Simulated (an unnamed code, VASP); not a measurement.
## NbSnSe4 in VASP and in the unnamed code

```
CELL_PARAMETERS angstrom
-3.58856 4.01734 5.64878
3.58856 -4.01734 5.64878
3.58856 4.01734 -5.64878
ATOMIC_POSITIONS crystal
Nb 0.50000 0.00000 0.00000
Nb 0.50000 0.50000 0.50000
Sn 0.50000 0.00000 0.50000
Sn 0.00000 0.00000 0.00000
Se 0.72904 0.25006 0.02102
Se 0.27096 0.74994 0.97898
Se 0.72904 0.70802 0.47898
Se 0.27096 0.29198 0.52102
Se 0.73657 0.24775 0.48882
Se 0.74107 0.75225 0.98882
Se 0.25893 0.24775 0.01118
Se 0.26343 0.75225 0.51118
```

Alike in both runs: functional PBE; k mesh 6 × 6 × 6; occupations gaussian, width 0.1 eV; no spin polarisation.

The unnamed code relaxed the structure, and its values are those at the end. VASP's run is a single point on that final structure, the one shown.

|  | VASP | unnamed code |
| --- | --- | --- |
| version | VASP 6.6.1 | unnamed code |
| potentials or method | VASP PAW PBE potentials, release 64 (Nb_sv, Sn_d, Se) | scalar-relativistic, plane waves, PAW |
| plane-wave cutoff (eV) | 500 | 420 |
| valence electrons in the cell | 102 | 182 |

|  | VASP | unnamed code | unnamed code less VASP |
| --- | --- | --- | --- |
| gap on the k mesh at the Fermi level (eV) | none | none | - |
| pressure (GPa) | 0.0 | 0.0 | 0.00 |
| rms of the force components (eV/Å) | 0.004 | 0.001 | -0.0026 |

A gap of «none» marks a metal or a gap that the smearing closes. VASP's potentials hold 102 valence electrons a cell and the unnamed code's 182, so a difference there can come from the potentials and not from the codes.

Cost of the runs:

- unnamed code: 17 min of wall time on 1 thread of an Arm Neoverse V1, started by `dft run input.yaml --threads 1 --pin off --max-ram 2560MiB --backend cpu --events-out ev --progress --plain --runs-dir out`.

Each time is that of a single run on a shared host, so it is rough. The unnamed code's time covers its whole relaxation, of 7 steps. The unnamed code was a development build. These times show the scale of the cost.
